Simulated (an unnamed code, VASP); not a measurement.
This is a calculation of NiO for VASP 6.6.1.

Contents of POSCAR:

```
NiO
1.0
    0.0000000000      2.2406300000      2.2406300000
    2.2406300000      0.0000000000      2.2406300000
    2.2406300000      2.2406300000      0.0000000000
Ni O
1 1
Direct
    0.0000000000      0.0000000000      0.0000000000
    0.7500000000      0.7500000000      0.7500000000
```

The input INCAR.step1:

```
PREC = Accurate
ENCUT = 520
EDIFF = 1E-5
ISMEAR = -1
SIGMA = 0.05
LREAL = False
LASPH = True
NELM = 150
ALGO = Normal
ISIF = 2
LWAVE = True
LCHARG = False
ISPIN = 2
MAGMOM = 1 0
LORBIT = 11
LMAXMIX = 4
GGA = PE
NBANDS = 19
```

File INCAR.step2:

```
PREC = Accurate
ENCUT = 520
EDIFF = 1E-6
ISMEAR = -1
SIGMA = 0.05
LREAL = False
LASPH = True
NELM = 150
ALGO = Normal
ISIF = 2
LWAVE = False
LCHARG = False
ISPIN = 2
MAGMOM = 1 0
LORBIT = 11
LMAXMIX = 4
GGA = PS
LHFCALC = True
AEXX = 0.25
PRECFOCK = Normal
ISTART = 1
NBANDS = 19
```

The input KPOINTS:

```
regular mesh
0
Gamma
  5 5 5
```

Potentials or basis: VASP PAW PBE potentials, release 64 (Ni, O).

Launch:

```bash
$ cat potpaw_PBE.64/Ni/POTCAR potpaw_PBE.64/O/POTCAR > POTCAR
$ cp INCAR.step1 INCAR
$ mpirun -np 1 vasp_std > vasp.out
$ cp INCAR.step2 INCAR
$ mpirun -np 1 vasp_std > vasp.out
```

Question: Translate it to the unnamed code. Potentials there: unnamed-code PAW.

Answer: As run (the cutoff follows the program's own potentials):

Contents of input:

```
crystal:
  lattice:
    - [0.0, 2.24063, 2.24063]
    - [2.24063, 0.0, 2.24063]
    - [2.24063, 2.24063, 0.0]
  atoms:
    - { symbol: Ni, position: [0.0, 0.0, 0.0], spin: 1.0 }
    - { symbol: O, position: [0.75, 0.75, 0.75] }
hamiltonian:
  xc: { exchange: pbesol, correlation: pbesol, exx: { coeff: 0.25 } }
  pseudopotentials: { kind: paw }
magnetization:
  spin_polarized: true
kpoints:
  mp_grid: { grid: [5, 5, 5] }
scf:
  occupations: { method: fermi_dirac, width: 0.05 }
output:
  forces: true
  stress: true
  eigenvalues: true
```

Both were run:

|  | VASP | unnamed code | unnamed code less VASP |
| --- | --- | --- | --- |
| gap on the k mesh at the Fermi level (eV) | none | none | - |
| pressure (GPa) | -9.3 | -9.6 | -0.37 |
| net moment per atom (μB) | 1.00 | 1.00 | 0.000 |
| size of the moment on the site where the two differ most (μB) | 1.64 | 1.66 | +0.013 |

VASP's potentials were made for PBE, not for PBEsol-based global hybrid. Site moments also hang on the region over which each program counts them. A gap of «none» marks a metal or a gap that the smearing closes. The functional is the same, so the differences come from potentials, cutoffs and numerics. VASP's potentials hold 16 valence electrons a cell and the unnamed code's 24, so a difference there can come from the potentials and not from the codes.

The k mesh is coarse, so the values compare programs but aren't converged. Noted on the unnamed code's run: the magnetic or orbital state may not be the lowest.

How long it took:

- unnamed code: 12 s of wall time on 1 NVIDIA H100 GPU, with 2 threads of an AMD EPYC 7R13 (Zen 3).

Each time is that of a single run on a host shared with other jobs, which can slow it. A run may also have computed things that aren't shown. The unnamed code was a development build.
